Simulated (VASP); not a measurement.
# NiO (Fm-3m) in VASP: single point with PBE+U

Aim: the single point of NiO with PBE+U.

Everything below comes from runs of VASP 6.6.1. Logs are shortened: lines on timing, memory, paths and dates and some standing lists are left out, and cuts for length are marked.

### 1 The cell of the first run

Symmetry: Fm-3m, No. 225, cubic system. The conventional cell has a = 4.177 Å, b = 4.177 Å, c = 4.177 Å, α = 90.00°, β = 90.00°, γ = 90.00°. Within 2.8 Å of O (site symmetry m-3m) lie 6 Ni at 2.09 Å. Within 2.8 Å of Ni (site symmetry m-3m) lie 6 O at 2.09 Å.

### 2 Single point, PBE+U

File INCAR:

```
SYSTEM = NiO
PREC     = Accurate       ! precision mode
ENCUT    = 700            ! plane-wave cutoff, eV
EDIFF    = 1E-6           ! SCF threshold, eV
ISMEAR   = -1             ! smearing method
SIGMA    = 0.03           ! smearing width, eV
LREAL    = .False.        ! projectors in reciprocal space
LASPH    = .True.         ! aspherical terms in the spheres
NELM     = 200            ! most SCF steps
ALGO     = Normal         ! electronic algorithm
ISIF     = 2              ! what is computed and relaxed
LWAVE    = .False.        ! write WAVECAR
LCHARG   = .True.         ! write CHGCAR
LMAXMIX  = 4              ! l up to which the mixer works
LDAU     = .True.         ! DFT+U
LDAUTYPE = 2            
LDAUL    = -1 2           ! shell
LDAUU    = 0 6.6          ! U, eV
LDAUJ    = 0 0          
LDAUPRINT= 1            
GGA      = PE             ! functional
LELF     = .True.         ! ELF
LVHAR    = .True.       
NBANDS   = 32             ! bands
GGA_COMPAT= .False.
```

File KPOINTS:

```
Automatic mesh
0
Gamma
  8 8 8
  0 0 0
```

File POSCAR:

```
NiO
1.0
    4.1771000000      2.0885500000      2.0885500000
    2.0885500000      4.1771000000      2.0885500000
    2.0885500000      2.0885500000      4.1771000000
O Ni
2 2
Direct
    0.2500000000      0.2500000000      0.2500000000
    0.7500000000      0.7500000000      0.7500000000
    0.0000000000      0.0000000000      0.0000000000
    0.5000000000      0.5000000000      0.5000000000
```

Potentials or basis: VASP PAW PBE potentials, release 64 (O, Ni_sv_GW).

Run with:

```console
> cat potpaw_PBE.64/O/POTCAR potpaw_PBE.64/Ni_sv_GW/POTCAR > POTCAR
> mpirun -np 1 vasp_std > vasp.out
```

OUTCAR:

```text
SYSTEM = NiO
   PREC = Accurate
   ENCUT = 700
   EDIFF = 1E-6
   ISMEAR = -1
   LREAL = .False.
   LASPH = .True.
   NELM = 200
   ISIF = 2
   GGA = PE

 ion  position               nearest neighbor table
   1  0.250  0.250  0.250-   3 2.09   3 2.09   3 2.09   4 2.09   4 2.09   4 2.09
   2  0.750  0.750  0.750-   4 2.09   4 2.09   4 2.09   3 2.09   3 2.09   3 2.09
   3  0.000  0.000  0.000-   2 2.09   2 2.09   2 2.09   1 2.09   1 2.09   1 2.09
   4  0.500  0.500  0.500-   1 2.09   1 2.09   1 2.09   2 2.09   2 2.09   2 2.09

  LATTYP: Found a trigonal (rhomboedric) cell.
 ALAT       =     5.1158818023
 COS(alpha) =     0.8333333333

  Lattice vectors:

 A1 = (   4.1771000000,   2.0885500000,   2.0885500000)
 A2 = (   2.0885500000,   4.1771000000,   2.0885500000)
 A3 = (   2.0885500000,   2.0885500000,   4.1771000000)

Analysis of symmetry for initial positions (statically):
=====================================================================
 Subroutine PRICEL returns following result:

  LATTYP: Found a face centered cubic cell.
 ALAT       =     4.1771000000

  Lattice vectors:

 A1 = (   0.0000000000,  -2.0885500000,   2.0885500000)
 A2 = (  -2.0885500000,  -0.0000000000,   2.0885500000)
 A3 = (  -2.0885500000,  -2.0885500000,   0.0000000000)

   2 primitive cells build up your supercell.

 Routine SETGRP: Setting up the symmetry group for a
 trigonal (rhombohedral) supercell.

 Subroutine GETGRP returns: Found 12 space group operations
 (whereof 12 operations were pure point group operations)
 out of a pool of 12 trial point group operations.

The static configuration has the point symmetry D_3d.

Analysis of symmetry for dynamics (positions and initial velocities):
=====================================================================
 Subroutine PRICEL returns following result:

  LATTYP: Found a face centered cubic cell.
 ALAT       =     4.1771000000

  Lattice vectors:

 A1 = (   0.0000000000,  -2.0885500000,   2.0885500000)
 A2 = (  -2.0885500000,  -0.0000000000,   2.0885500000)
 A3 = (  -2.0885500000,  -2.0885500000,   0.0000000000)

   2 primitive cells build up your supercell.

 Routine SETGRP: Setting up the symmetry group for a
 trigonal (rhombohedral) supercell.

 Subroutine GETGRP returns: Found 12 space group operations
 (whereof 12 operations were pure point group operations)
 out of a pool of 12 trial point group operations.

The dynamic configuration has the point symmetry D_3d.

 Subroutine INISYM returns: Found 12 space group operations
 (whereof 12 operations are pure point group operations),
 and found     2 'primitive' translations

----------------------------------------------------------------------------------------

                                     Primitive cell

  volume of cell :      18.2207

  direct lattice vectors                    reciprocal lattice vectors
     0.000000000 -2.088550000  2.088550000     0.239400541 -0.239400541  0.239400541
    -2.088550000 -0.000000000  2.088550000    -0.239400541  0.239400541  0.239400541
    -2.088550000 -2.088550000  0.000000000    -0.239400541 -0.239400541 -0.239400541

  length of vectors
     2.953655736  2.953655736  2.953655736     0.414653900  0.414653900  0.414653900

  position of ions in fractional coordinates (direct lattice)
     0.500000000  0.500000000  0.500000000
     0.000000000  0.000000000  0.000000000
[... 108 lines left out ...]
   AEXX    =    0.0000 exact exchange contribution
   IVDW    =     0    specifies the selected vdW correction
   LEPSILON=     F    determine dielectric tensor
   LRPA    =     F    only Hartree local field effects (RPA)
 non-spin polarized calculation
  energy-cutoff  :      700.00
  volume of cell :       36.44
 maximum number of plane-waves:      1556
 NGX is ok and might be reduce to    48
   NGX = 23   NGY = 23   NGZ = 23

atom =   3  type =  2  l = 2

 onsite density matrix

spin component  1

  0.9258 -0.0000 -0.0001 -0.0000  0.0000
 -0.0000  0.9258  0.0000 -0.0000 -0.0000
 -0.0001  0.0000  0.5996  0.0000 -0.0000
 -0.0000 -0.0000  0.0000  0.9258  0.0000
  0.0000 -0.0000 -0.0000  0.0000  0.5996

spin component  2

  0.9258 -0.0000 -0.0001 -0.0000  0.0000
 -0.0000  0.9258  0.0000 -0.0000 -0.0000
 -0.0001  0.0000  0.5996  0.0000 -0.0000
 -0.0000 -0.0000  0.0000  0.9258  0.0000
  0.0000 -0.0000 -0.0000  0.0000  0.5996

 occupancies and eigenvectors

  o =  0.5996  v =  0.0002 -0.0001  1.0000 -0.0001 -0.0000  0.0000  0.0000  0.0000  0.0000  0.0000      0.0000  0.0000  0.0000  0.0000  0.0000  0.0000  0.0000  0.0000  0.0000  0.0000
  o =  0.5996  v =  0.0000 -0.0001 -0.0000  0.0001 -1.0000  0.0000  0.0000  0.0000  0.0000  0.0000      0.0000  0.0000  0.0000  0.0000  0.0000  0.0000  0.0000  0.0000  0.0000  0.0000
  o =  0.5996  v =  0.0000  0.0000  0.0000  0.0000  0.0000  0.0002 -0.0001  1.0000 -0.0001 -0.0000      0.0000  0.0000  0.0000  0.0000  0.0000  0.0000  0.0000  0.0000  0.0000  0.0000
  o =  0.5996  v =  0.0000  0.0000  0.0000  0.0000  0.0000  0.0000 -0.0001 -0.0000  0.0001 -1.0000      0.0000  0.0000  0.0000  0.0000  0.0000  0.0000  0.0000  0.0000  0.0000  0.0000
  o =  0.9258  v = -0.5774 -0.5774 -0.0000 -0.5774  0.0000  0.0000  0.0000  0.0000  0.0000  0.0000      0.0000  0.0000  0.0000  0.0000  0.0000  0.0000  0.0000  0.0000  0.0000  0.0000
  o =  0.9258  v =  0.0000  0.0000  0.0000  0.0000  0.0000 -0.5774 -0.5774 -0.0000 -0.5774  0.0000      0.0000  0.0000  0.0000  0.0000  0.0000  0.0000  0.0000  0.0000  0.0000  0.0000
  o =  0.9258  v =  0.8165 -0.4082 -0.0002 -0.4082  0.0000  0.0000  0.0000  0.0000  0.0000  0.0000      0.0000  0.0000  0.0000  0.0000  0.0000  0.0000  0.0000  0.0000  0.0000  0.0000
  o =  0.9258  v =  0.0000  0.0000  0.0000  0.0000  0.0000  0.8165 -0.4082 -0.0002 -0.4082  0.0000      0.0000  0.0000  0.0000  0.0000  0.0000  0.0000  0.0000  0.0000  0.0000  0.0000
  o =  0.9258  v =  0.0000  0.0000  0.0000  0.0000  0.0000  0.0000 -0.7071 -0.0000  0.7071  0.0002      0.0000  0.0000  0.0000  0.0000  0.0000  0.0000  0.0000  0.0000  0.0000  0.0000
  o =  0.9258  v =  0.0000 -0.7071 -0.0000  0.7071  0.0002  0.0000  0.0000  0.0000  0.0000  0.0000      0.0000  0.0000  0.0000  0.0000  0.0000  0.0000  0.0000  0.0000  0.0000  0.0000

atom =   4  type =  2  l = 2

 onsite density matrix

spin component  1

  0.9258 -0.0000 -0.0001 -0.0000  0.0000
 -0.0000  0.9258  0.0000 -0.0000 -0.0000
 -0.0001  0.0000  0.5996  0.0000  0.0000
 -0.0000 -0.0000  0.0000  0.9258  0.0000
  0.0000 -0.0000  0.0000  0.0000  0.5996

spin component  2

  0.9258 -0.0000 -0.0001 -0.0000  0.0000
 -0.0000  0.9258  0.0000 -0.0000 -0.0000
 -0.0001  0.0000  0.5996  0.0000  0.0000
 -0.0000 -0.0000  0.0000  0.9258  0.0000
  0.0000 -0.0000  0.0000  0.0000  0.5996

 occupancies and eigenvectors

  o =  0.5996  v = -0.0000  0.0002 -0.0762 -0.0001  0.9971  0.0000  0.0000  0.0000  0.0000  0.0000      0.0000  0.0000  0.0000  0.0000  0.0000  0.0000  0.0000  0.0000  0.0000  0.0000
  o =  0.5996  v =  0.0000  0.0000  0.0000  0.0000  0.0000 -0.0000  0.0002 -0.0762 -0.0001  0.9971      0.0000  0.0000  0.0000  0.0000  0.0000  0.0000  0.0000  0.0000  0.0000  0.0000
  o =  0.5996  v =  0.0000  0.0000  0.0000  0.0000  0.0000 -0.0002  0.0001 -0.9971  0.0001 -0.0762      0.0000  0.0000  0.0000  0.0000  0.0000  0.0000  0.0000  0.0000  0.0000  0.0000
  o =  0.5996  v = -0.0002  0.0001 -0.9971  0.0001 -0.0762  0.0000  0.0000  0.0000  0.0000  0.0000      0.0000  0.0000  0.0000  0.0000  0.0000  0.0000  0.0000  0.0000  0.0000  0.0000
  o =  0.9258  v =  0.5774  0.5774 -0.0000  0.5774  0.0000  0.0000  0.0000  0.0000  0.0000  0.0000      0.0000  0.0000  0.0000  0.0000  0.0000  0.0000  0.0000  0.0000  0.0000  0.0000
  o =  0.9258  v =  0.0000  0.0000  0.0000  0.0000  0.0000  0.5774  0.5774 -0.0000  0.5774  0.0000      0.0000  0.0000  0.0000  0.0000  0.0000  0.0000  0.0000  0.0000  0.0000  0.0000
  o =  0.9258  v = -0.7444  0.0818  0.0002  0.6627  0.0001  0.0000  0.0000  0.0000  0.0000  0.0000      0.0000  0.0000  0.0000  0.0000  0.0000  0.0000  0.0000  0.0000  0.0000  0.0000
  o =  0.9258  v =  0.0000  0.0000  0.0000  0.0000  0.0000 -0.7444  0.0818  0.0002  0.6627  0.0001      0.0000  0.0000  0.0000  0.0000  0.0000  0.0000  0.0000  0.0000  0.0000  0.0000
  o =  0.9258  v =  0.0000  0.0000  0.0000  0.0000  0.0000 -0.3354  0.8124  0.0001 -0.4770 -0.0002      0.0000  0.0000  0.0000  0.0000  0.0000  0.0000  0.0000  0.0000  0.0000  0.0000
  o =  0.9258  v = -0.3354  0.8124  0.0001 -0.4770 -0.0002  0.0000  0.0000  0.0000  0.0000  0.0000      0.0000  0.0000  0.0000  0.0000  0.0000  0.0000  0.0000  0.0000  0.0000  0.0000

 number of electron      48.0000012 magnetization

 Free energy of the ion-electron system (eV)
  ---------------------------------------------------
  ext. energy  EPLUGINS =         0.00000000
  ---------------------------------------------------
  free energy    TOTEN  =       -15.30169389 eV

  energy without entropy =      -15.28700780  energy(sigma->0) =      -15.29435084

 E-fermi :   6.9594     XC(G=0): -12.9803

 val. band max:        6.9525080169   @ k =  -0.3750   0.2500   0.2500
 cond. band min:       6.9699525139   @ k =  -0.3750   0.5000   0.2500
 fundamental gap:      0.0174444970
 Fermi energy:         6.9593708478

 k-point     1 :       0.0000    0.0000    0.0000
  band No.  band energies     occupation
      1     -95.3581      2.00000
      2     -95.3558      2.00000
      3     -55.8281      2.00000
      4     -55.7994      2.00000
      5     -55.7994      2.00000
      6     -55.7943      2.00000
[... 829 lines left out ...]
     31      20.2770      0.00000
     32      21.3544      0.00000

 [... further k-points ...]

------------------------ aborting loop because EDIFF is reached ----------------------------------------

  FORCE on cell =-STRESS in cart. coord.  units (eV):
  Direction    XX          YY          ZZ          XY          YZ          ZX
  --------------------------------------------------------------------------------------
  -------------------------------------------------------------------------------------
  Total       -0.9274356     -0.9274356     -0.9274356     -0.0036413     -0.0036413     -0.0036413
  in kB      -40.7755390    -40.7755390    -40.7755390     -0.1600925     -0.1600925     -0.1600925
  external PRESSURE =     -40.7755390 kB  Pullay stress =       0.0000000 kB

 VOLUME and BASIS-vectors are now :
 -----------------------------------------------------------------------------
  energy-cutoff  :      700.00
  volume of cell :       36.44
      direct lattice vectors                 reciprocal lattice vectors
     4.177100000  2.088550000  2.088550000     0.359100812 -0.119700271 -0.119700271
     2.088550000  4.177100000  2.088550000    -0.119700271  0.359100812 -0.119700271
     2.088550000  2.088550000  4.177100000    -0.119700271 -0.119700271  0.359100812

 POSITION                                       TOTAL-FORCE (eV/Angst)
 -----------------------------------------------------------------------------------
      2.08855      2.08855      2.08855        -0.000000      0.000000     -0.000000
      6.26565      6.26565      6.26565        -0.000000     -0.000000      0.000000
      0.00000      0.00000      0.00000         0.000000     -0.000000      0.000000
      4.17710      4.17710      4.17710         0.000000     -0.000000     -0.000000
 -----------------------------------------------------------------------------------
    total drift:                                0.000000     -0.000000     -0.000000

  FREE ENERGIE OF THE ION-ELECTRON SYSTEM (eV)
  ---------------------------------------------------
  free  energy   TOTEN  =       -15.3016938879 eV

  energy  without entropy=      -15.2870077969  energy(sigma->0) =      -15.29435084
```

It took 6.4 min on 1 thread of Intel Xeon Platinum 8259CL at 2.50GHz (Skylake/Cascade Lake), shared host; peak memory 0.4 GiB.

What came out:

* Free energy: -15.3017 eV
* Pressure: -4.1 GPa
* Band gap on the k mesh: zero (bands 24 and 25 overlap by 0.46 eV)

Eigenvalues of the final occupation matrices:
```tsv
site	spin	trace	eigenvalues
site 3 d	1	3.98	0.60 0.60 0.93 0.93 0.93
site 3 d	2	3.98	0.60 0.60 0.93 0.93 0.93
site 4 d	1	3.98	0.60 0.60 0.93 0.93 0.93
site 4 d	2	3.98	0.60 0.60 0.93 0.93 0.93
```

Caveat: the cell stands under tension; the run has no spin polarisation; U without spin polarisation on a metal has little footing.
